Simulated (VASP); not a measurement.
# AlAs (F-43m) in VASP: settings compared

Aim: see how the results for AlAs move with the level of theory and the settings. Levels: PBEsol, revPBE+D4. Tasks: single point.

Program: VASP 6.6.1. These are calculated values, not measurements. Logs are shortened: lines on timing, memory, paths and dates and some standing lists are left out, and cuts for length are marked.

### Step 1. The cell of the first run

Symmetry: F-43m, No. 216, cubic system. Conventional cell: a = 5.661 Å, b = 5.661 Å, c = 5.661 Å, α = 90.00°, β = 90.00°, γ = 90.00°. As (site symmetry -43m) has 4 Al at 2.45 Å within 3.2 Å. Al (site symmetry -43m) has 4 As at 2.45 Å within 3.2 Å.

### Step 2. Single point, PBEsol

INCAR

```
SYSTEM = AlAs
  PREC = Accurate
  ENCUT = 500
  EDIFF = 1E-6
  ISMEAR = 0
  SIGMA = 0.1
  LREAL = .FALSE.
  LASPH = .TRUE.
  NELM = 120
  ALGO = Normal
  ISIF = 2
  LWAVE = .FALSE.
  LCHARG = .TRUE.
  GGA = PS
  LELF = .TRUE.
  LVHAR = .TRUE.
  NBANDS = 11
  GGA_COMPAT = .FALSE.
```

KPOINTS

```
Automatic mesh
0
G
  8 8 8
  0 0 0
```

POSCAR

```
AlAs
1.0
    0.0000000000      2.8304000000      2.8304000000
    2.8304000000      0.0000000000      2.8304000000
    2.8304000000      2.8304000000      0.0000000000
As Al
1 1
Direct
    0.2500000000      0.2500000000      0.2500000000
    0.0000000000      0.0000000000      0.0000000000
```

Potentials or basis: VASP PAW PBE potentials, release 64 (As, Al).

On the command line:

```console
$ cat potpaw_PBE.64/As/POTCAR potpaw_PBE.64/Al/POTCAR > POTCAR
$ mpirun -np 1 vasp_std > vasp.out
```

OUTCAR:

```text
SYSTEM = AlAs
   PREC = Accurate
   ENCUT = 500
   EDIFF = 1E-6
   ISMEAR = 0
   LREAL = .FALSE.
   LASPH = .TRUE.
   NELM = 120
   ISIF = 2
   GGA = PS

 ion  position               nearest neighbor table
   1  0.250  0.250  0.250-   2 2.45   2 2.45   2 2.45   2 2.45
   2  0.000  0.000  0.000-   1 2.45   1 2.45   1 2.45   1 2.45

  LATTYP: Found a face centered cubic cell.
 ALAT       =     5.6608000000

  Lattice vectors:

 A1 = (   0.0000000000,   2.8304000000,   2.8304000000)
 A2 = (   2.8304000000,   0.0000000000,   2.8304000000)
 A3 = (   2.8304000000,   2.8304000000,   0.0000000000)

Analysis of symmetry for initial positions (statically):
=====================================================================
 Subroutine PRICEL returns:
 Original cell was already a primitive cell.

 Routine SETGRP: Setting up the symmetry group for a
 face centered cubic supercell.

 Subroutine GETGRP returns: Found 24 space group operations
 (whereof 24 operations were pure point group operations)
 out of a pool of 48 trial point group operations.

The static configuration has the point symmetry T_d .

Analysis of symmetry for dynamics (positions and initial velocities):
=====================================================================
 Subroutine PRICEL returns:
 Original cell was already a primitive cell.

 Routine SETGRP: Setting up the symmetry group for a
 face centered cubic supercell.

 Subroutine GETGRP returns: Found 24 space group operations
 (whereof 24 operations were pure point group operations)
 out of a pool of 48 trial point group operations.

The dynamic configuration has the point symmetry T_d .

 Subroutine INISYM returns: Found 24 space group operations
 (whereof 24 operations are pure point group operations),
 and found     1 'primitive' translations

----------------------------------------------------------------------------------------

                                     Primitive cell

  volume of cell :      45.3496

  direct lattice vectors                    reciprocal lattice vectors
     0.000000000  2.830400000  2.830400000    -0.176653477  0.176653477  0.176653477
     2.830400000  0.000000000  2.830400000     0.176653477 -0.176653477  0.176653477
     2.830400000  2.830400000  0.000000000     0.176653477  0.176653477 -0.176653477

  length of vectors
     4.002790067  4.002790067  4.002790067     0.305972797  0.305972797  0.305972797

  position of ions in fractional coordinates (direct lattice)
     0.250000000  0.250000000  0.250000000
     0.000000000  0.000000000  0.000000000

  ion indices of the primitive-cell ions
   primitive index   ion index
                 1           1
                 2           2

----------------------------------------------------------------------------------------

 KPOINTS: Automatic mesh

Automatic generation of k-mesh.
 Grid dimensions read from file:
 generate k-points for:    8    8    8

 Generating k-lattice:

  Cartesian coordinates                     Fractional coordinates (reciprocal lattice)
    -0.022081685  0.022081685  0.022081685     0.125000000  0.000000000  0.000000000
     0.022081685 -0.022081685  0.022081685     0.000000000  0.125000000  0.000000000
     0.022081685  0.022081685 -0.022081685     0.000000000  0.000000000  0.125000000

  Length of vectors
     0.038246600  0.038246600  0.038246600

  Shift w.r.t. Gamma in fractional coordinates (k-lattice)
     0.000000000  0.000000000  0.000000000

 Subroutine IBZKPT returns following result:
 ===========================================

 Found     29 irreducible k-points:

 Following reciprocal coordinates:
            Coordinates               Weight
  0.000000  0.000000  0.000000      1.000000
  0.125000  0.000000  0.000000      8.000000
  0.250000  0.000000  0.000000      8.000000
  0.375000  0.000000  0.000000      8.000000
  0.500000  0.000000  0.000000      4.000000
  0.125000  0.125000  0.000000      6.000000
[... 16 lines left out ...]
  0.500000  0.250000  0.125000     48.000000
 -0.375000  0.250000  0.125000     24.000000
 [... further k-points ...]
   k-points           NKPTS =     29   k-points in BZ     NKDIM =     29   number of bands    NBANDS=     11
   number of dos      NEDOS =    301   number of ions     NIONS =      2
   total plane-waves  NPLWV =  27000
   dimension x,y,z NGX =    30 NGY =   30 NGZ =   30
   dimension x,y,z NGXF=    60 NGYF=   60 NGZF=   60
   ions per type =               1   1
   NGX,Y,Z   is equivalent  to a cutoff of  12.46, 12.46, 12.46 a.u.
   NGXF,Y,Z  is equivalent  to a cutoff of  24.92, 24.92, 24.92 a.u.
 SYSTEM =  AlAs
   PREC   = accura    normal or accurate (medium, high low for compatibility)
   ISTART =      0    job   : 0-new  1-cont  2-samecut
   ICHARG =      2    charge: 1-file 2-atom 10-const
   ISPIN  =      1    spin polarized calculation?
   LNONCOLLINEAR =      F non collinear calculations
   LSORBIT =      F    spin-orbit coupling
   LASPH  =      T    aspherical Exc in radial PAW
   ENCUT  =  500.0 eV  36.75 Ry    6.06 a.u.   7.30  7.30  7.30*2*pi/ulx,y,z
   NELM   =    120;   NELMIN=  2; NELMDL= -5     # of ELM steps
   EDIFF  = 0.1E-05   stopping-criterion for ELM
   LREAL  =      F    real-space projection
   EDIFFG = 0.1E-04   stopping-criterion for IOM
   NSW    =      0    number of steps for IOM
   IBRION =     -1    ionic relax: 0-MD 1-quasi-New 2-CG
   NFREE  =      0    steps in history (QN), initial steepest desc. (CG)
   ISIF   =      2    stress and relaxation
   ISYM   =      2    0-nonsym 1-usesym 2-fastsym
   POTIM  = 0.5000    time-step for ionic-motion
   TEBEG  =    0.0;   TEEND  =   0.0 temperature during run
   PSTRESS=    0.0 pullay stress
   NELECT =       8.0000    total number of electrons
   NUPDOWN=      -1.0000    fix difference up-down
   EMIN   =  10.00;   EMAX   =-10.00  energy-range for DOS
   EFERMI =   0.00;   METHOD = LEGACY
   ISMEAR =     0;   SIGMA  =   0.10  broadening in eV -4-tet -1-fermi 0-gaus
   EFERMI_NEDOS =   21; number of points for ismear=-14 and -15
   IALGO  =     38    algorithm
   IMIX   =      4    mixing-type and parameters
     AMIX     =   0.40;   BMIX     =  1.00
     AMIX_MAG =   1.60;   BMIX_MAG =  1.00
  volume/ion in A,a.u.               =      22.67       153.02
  Fermi-wavevector in a.u.,A,eV,Ry     =   0.918150  1.735052 11.469706  0.843000
  Thomas-Fermi vector in A             =   2.043199
   LORBIT       =      0    0 simple, 1 ext, 2 COOP (PROOUT), +10 PAW based schemes
   GGA     = PS    functional components
   LHFCALC =     F    Hartree Fock is set to
   AEXX    =    0.0000 exact exchange contribution
   IVDW    =     0    specifies the selected vdW correction
   LEPSILON=     F    determine dielectric tensor
   LRPA    =     F    only Hartree local field effects (RPA)
 non-spin polarized calculation
 Gauss-broadening in eV      SIGMA  =   0.10
  energy-cutoff  :      500.00
  volume of cell :       45.35
 maximum number of plane-waves:      1174
 NGX is ok and might be reduce to    30
   NGX = 15   NGY = 15   NGZ = 15

 number of electron       8.0000000 magnetization

 Free energy of the ion-electron system (eV)
  ---------------------------------------------------
  ext. energy  EPLUGINS =         0.00000000
  ---------------------------------------------------
  free energy    TOTEN  =       -10.06354133 eV

  energy without entropy =      -10.06354133  energy(sigma->0) =      -10.06354133

 E-fermi :   4.2667     XC(G=0):  -9.1956

 val. band max:        3.8021158761   @ k =   0.0000   0.0000   0.0000
 cond. band min:       5.1210175095   @ k =   0.5000   0.5000   0.0000
 fundamental gap:      1.3189016334
 Fermi energy:         4.2666942773

 k-point     1 :       0.0000    0.0000    0.0000
  band No.  band energies     occupation
      1      -8.0850      2.00000
      2       3.8021      2.00000
      3       3.8021      2.00000
      4       3.8021      2.00000
      5       5.7820      0.00000
      6       8.0651      0.00000
      7       8.0651      0.00000
      8       8.0651      0.00000
      9      12.5131      0.00000
     10      12.7925      0.00000
     11      12.7925      0.00000

 k-point     2 :       0.1250    0.0000    0.0000
  band No.  band energies     occupation
      1      -7.9315      2.00000
      2       2.3584      2.00000
      3       3.6404      2.00000
      4       3.6404      2.00000
      5       6.5416      0.00000
      6       8.3476      0.00000
      7       8.3476      0.00000
      8       8.4550      0.00000
      9      12.1634      0.00000
     10      12.1634      0.00000
     11      13.2420      0.00000

 k-point     3 :       0.2500    0.0000    0.0000
  band No.  band energies     occupation
      1      -7.5053      2.00000
      2       0.3923      2.00000
      3       3.3220      2.00000
      4       3.3220      2.00000
      5       6.3608      0.00000
      6       8.6820      0.00000
      7       8.6820      0.00000
      8      10.1822      0.00000
      9      12.0543      0.00000
     10      12.0543      0.00000
     11      13.0328      0.00000

 k-point     4 :       0.3750    0.0000    0.0000
  band No.  band energies     occupation
      1      -6.9531      2.00000
      2      -1.1621      2.00000
      3       3.0683      2.00000
      4       3.0683      2.00000
      5       6.0136      0.00000
      6       8.5544      0.00000
      7       8.5544      0.00000
      8      11.3699      0.00000
      9      13.3611      0.00000
     10      13.3611      0.00000
     11      13.4223      0.00000
[... 239 lines left out ...]
 k-point    22 :       0.3750    0.2500    0.1250
  band No.  band energies     occupation
      1      -7.1487      2.00000
      2       0.0204      2.00000
      3       1.8279      2.00000
      4       2.8196      2.00000
      5       7.3325      0.00000
      6       8.0360      0.00000
      7       9.0257      0.00000
      8      10.2973      0.00000
      9      11.9212      0.00000
     10      14.1788      0.00000
     11      15.7498      0.00000

 k-point    23 :       0.5000    0.2500    0.1250
  band No.  band energies     occupation
      1      -6.6517      2.00000
      2      -0.9970      2.00000
      3       1.2370      2.00000
      4       2.4327      2.00000
      5       7.4191      0.00000
      6       8.1975      0.00000
      7       9.5281      0.00000
      8      10.6228      0.00000
      9      13.0830      0.00000
     10      14.2869      0.00000
     11      15.8682      0.00000

 k-point    24 :      -0.3750    0.2500    0.1250
  band No.  band energies     occupation
      1      -6.3943      2.00000
      2      -1.4806      2.00000
      3       1.0854      2.00000
      4       2.2472      2.00000
      5       7.4132      0.00000
      6       7.9667      0.00000
      7      10.4456      0.00000
      8      11.3766      0.00000
      9      12.0995      0.00000
     10      14.7208      0.00000
     11      16.0009      0.00000

 [... further k-points ...]
[... 5 lines left out ...]
  --------------------------------------------------------------------------------------
  -------------------------------------------------------------------------------------
  Total        0.2316166      0.2316166      0.2316166      0.0000000      0.0000000     -0.0000000
  in kB        8.1828935      8.1828935      8.1828935      0.0000000      0.0000000     -0.0000000
  external PRESSURE =       8.1828935 kB  Pullay stress =       0.0000000 kB

 VOLUME and BASIS-vectors are now :
 -----------------------------------------------------------------------------
  energy-cutoff  :      500.00
  volume of cell :       45.35
      direct lattice vectors                 reciprocal lattice vectors
     0.000000000  2.830400000  2.830400000    -0.176653477  0.176653477  0.176653477
     2.830400000  0.000000000  2.830400000     0.176653477 -0.176653477  0.176653477
     2.830400000  2.830400000  0.000000000     0.176653477  0.176653477 -0.176653477

 POSITION                                       TOTAL-FORCE (eV/Angst)
 -----------------------------------------------------------------------------------
      1.41520      1.41520      1.41520        -0.000000     -0.000000     -0.000000
      0.00000      0.00000      0.00000         0.000000      0.000000      0.000000
 -----------------------------------------------------------------------------------
    total drift:                                0.000000      0.000000      0.000000

  FREE ENERGIE OF THE ION-ELECTRON SYSTEM (eV)
  ---------------------------------------------------
  free  energy   TOTEN  =       -10.0635413284 eV

  energy  without entropy=      -10.0635413284  energy(sigma->0) =      -10.06354133
```

Run time: 25 s. Hardware: 1 thread of Intel Xeon 8259CL, shared host; peak memory 0.17 GiB.

Results:

```yaml
Free_energy: -10.0635 eV
Pressure: 0.8 GPa
Band_gap_on_the_k_mesh: 1.32 eV, indirect (least direct gap 1.98 eV)
```

Levels at points of the mesh, in eV from the valence-band top:
```tsv
k point	band 2	band 3	band 4	band 5	band 6	band 7
(0.00, 0.00, 0.00)	0.00	0.00	0.00	1.98	4.26	4.26
(0.50, 0.00, 0.00)	-5.60	-0.83	-0.83	2.08	4.63	4.63
(0.50, 0.50, 0.00)	-5.44	-2.19	-2.19	1.32	2.22	10.28
```

Caveat: the PAW data sets were made with another functional, which shifts forces and pressure a little. A k mesh can miss the band edges.

### Step 3. Single point, revPBE+D4 (volume scaled by 0.98)

INCAR

```
ALGO = Normal
EDIFF = 1E-6
ENCUT = 500
GGA = RE
GGA_COMPAT = F
ISIF = 2
ISMEAR = -1
IVDW = 13
LASPH = T
LCHARG = T
LELF = T
LREAL = F
LVHAR = T
LWAVE = F
NBANDS = 11
NELM = 120
PREC = Accurate
SIGMA = 0.1
```

KPOINTS

```
k-points
0
Gamma
  8 8 8
```

POSCAR

```
AlAs
1.0
    0.0000000000      2.8114034545      2.8114034545
    2.8114034545      0.0000000000      2.8114034545
    2.8114034545      2.8114034545      0.0000000000
As Al
1 1
Direct
    0.2500000000      0.2500000000      0.2500000000
    0.0000000000      0.0000000000      0.0000000000
```

Potentials or basis: VASP PAW PBE potentials, release 64 (As, Al).

On the command line:

```console
$ cat potpaw_PBE.64/As/POTCAR potpaw_PBE.64/Al/POTCAR > POTCAR
$ mpirun -np 1 vasp_std > vasp.out
```

OUTCAR:

```text
EDIFF = 1E-6
   ENCUT = 500
   GGA = RE
   ISIF = 2
   ISMEAR = -1
   IVDW = 13
   LASPH = T
   LREAL = F
   NELM = 120
   PREC = Accurate

 ion  position               nearest neighbor table
   1  0.250  0.250  0.250-   2 2.43   2 2.43   2 2.43   2 2.43
   2  0.000  0.000  0.000-   1 2.43   1 2.43   1 2.43   1 2.43

  LATTYP: Found a face centered cubic cell.
 ALAT       =     5.6228069090

  Lattice vectors:

 A1 = (   0.0000000000,   2.8114034545,   2.8114034545)
 A2 = (   2.8114034545,   0.0000000000,   2.8114034545)
 A3 = (   2.8114034545,   2.8114034545,   0.0000000000)

Analysis of symmetry for initial positions (statically):
=====================================================================
 Subroutine PRICEL returns:
 Original cell was already a primitive cell.

 Routine SETGRP: Setting up the symmetry group for a
 face centered cubic supercell.

 Subroutine GETGRP returns: Found 24 space group operations
 (whereof 24 operations were pure point group operations)
 out of a pool of 48 trial point group operations.

[... 171 lines left out ...]
      1      -7.8262      2.00000
      2       4.1264      1.99912
      3       4.1264      1.99912
      4       4.1264      1.99912
      5       6.4500      0.00000
      6       8.4724      0.00000
      7       8.4724      0.00000
      8       8.4724      0.00000
      9      13.1588      0.00000
     10      13.1588      0.00000
     11      13.2614      0.00000
[... 309 lines left out ...]
 k-point    24 :      -0.3750    0.2500    0.1250
  band No.  band energies     occupation
      1      -6.0869      2.00000
      2      -1.1853      2.00000
      3       1.4029      2.00000
      4       2.5567      2.00000
      5       7.8875      0.00000
      6       8.4424      0.00000
      7      10.9179      0.00000
      8      11.8932      0.00000
      9      12.6158      0.00000
     10      15.2640      0.00000
     11      16.6241      0.00000

 [... further k-points ...]

------------------------ aborting loop because EDIFF is reached ----------------------------------------

  DFT-D4 for vdW energy calculation

  Edisp (eV):   -1.16057

  FORCE on cell =-STRESS in cart. coord.  units (eV):
  Direction    XX          YY          ZZ          XY          YZ          ZX
  --------------------------------------------------------------------------------------
  -------------------------------------------------------------------------------------
  Total       0.26333     0.26333     0.26333     0.00000     0.00000    -0.00000
  in kB       9.49324     9.49324     9.49324     0.00000     0.00000    -0.00000
  external pressure =        9.49 kB  Pullay stress =        0.00 kB

 VOLUME and BASIS-vectors are now :
 -----------------------------------------------------------------------------
  energy-cutoff  :      500.00
  volume of cell :       44.44
      direct lattice vectors                 reciprocal lattice vectors
     0.000000000  2.811403455  2.811403455    -0.177847117  0.177847117  0.177847117
     2.811403455  0.000000000  2.811403455     0.177847117 -0.177847117  0.177847117
     2.811403455  2.811403455  0.000000000     0.177847117  0.177847117 -0.177847117

 POSITION                                       TOTAL-FORCE (eV/Angst)
 -----------------------------------------------------------------------------------
      1.40570      1.40570      1.40570        -0.000000     -0.000000     -0.000000
      0.00000      0.00000      0.00000         0.000000      0.000000      0.000000
 -----------------------------------------------------------------------------------
    total drift:                                0.000000      0.000000      0.000000

  FREE ENERGIE OF THE ION-ELECTRON SYSTEM (eV)
  ---------------------------------------------------
  free  energy   TOTEN  =       -10.0117361606 eV

  energy  without entropy=      -10.0117085403  energy(sigma->0) =      -10.01172235
```

Wall time 24 s (1 thread of Intel Xeon 8259CL, shared host); peak memory 0.17 GiB.

What came out:

```yaml
Free_energy: -10.0117 eV
Pressure: 0.9 GPa
Band_gap_on_the_k_mesh: 1.45 eV, indirect (least direct gap 2.32 eV)
Dispersion_energy_per_atom: -0.580 eV
```

Levels at points of the mesh, in eV from the valence-band top:
```csv
k point,band 1,band 2,band 3,band 4,band 5,band 6,band 7,band 8,band 9
"(0.00, 0.00, 0.00)",-11.95,0.00,0.00,0.00,2.32,4.35,4.35,4.35,9.03
"(0.50, 0.00, 0.00)",-10.49,-5.64,-0.84,-0.84,2.29,4.72,4.72,7.88,11.48
"(0.50, 0.50, 0.00)",-9.91,-5.48,-2.21,-2.21,1.45,2.35,10.54,10.54,12.10
```

Caveat: the PAW data sets were made with another functional, which shifts forces and pressure a little.
